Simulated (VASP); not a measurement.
A run of VASP 6.6.1 is set up as follows.

Contents of INCAR:

```
PREC = Accurate ; ENCUT = 520
EDIFF = 1E-6 ; ISMEAR = -1
SIGMA = 0.05 ; LREAL = F
LASPH = T ; NELM = 150
ALGO = Normal ; ISIF = 2
LWAVE = F ; LCHARG = T
ISPIN = 2 ; MAGMOM = 1.5
LORBIT = 11 ; LMAXMIX = 4
LELF = T ; LVHAR = T
NBANDS = 15
```

File KPOINTS:

```
regular mesh
0
Gamma
  16 16 16
```

Contents of POSCAR:

```
Ni
1.0
    2.3292659376      0.0000000000      0.0000000000
    0.0000000000      2.3292659376      0.0000000000
    0.0000000000      0.0000000000      2.3292659376
Ni
1
Direct
    0.0000000000      0.0000000000      0.0000000000
```

Potentials or basis: VASP PAW LDA potentials, release 64 (Ni).

Run with:

```console
$ cat potpaw_LDA.64/Ni/POTCAR > POTCAR
$ mpirun -np 1 vasp_std > vasp.out
```

Task: Estimate the pressure.

Result: -13.6 GPa.

Task: Estimate the site moments.

Result: Ni +0.51 μB.

Task: What does it give for the net moment?

Result: 0.51 μB per cell.

Caveat: the cell stands under tension.

Timing: the LDA single point behind this needed 60 s of wall time on one MPI rank of Intel Xeon 8259CL. The host was shared with other jobs, which can slow a run.
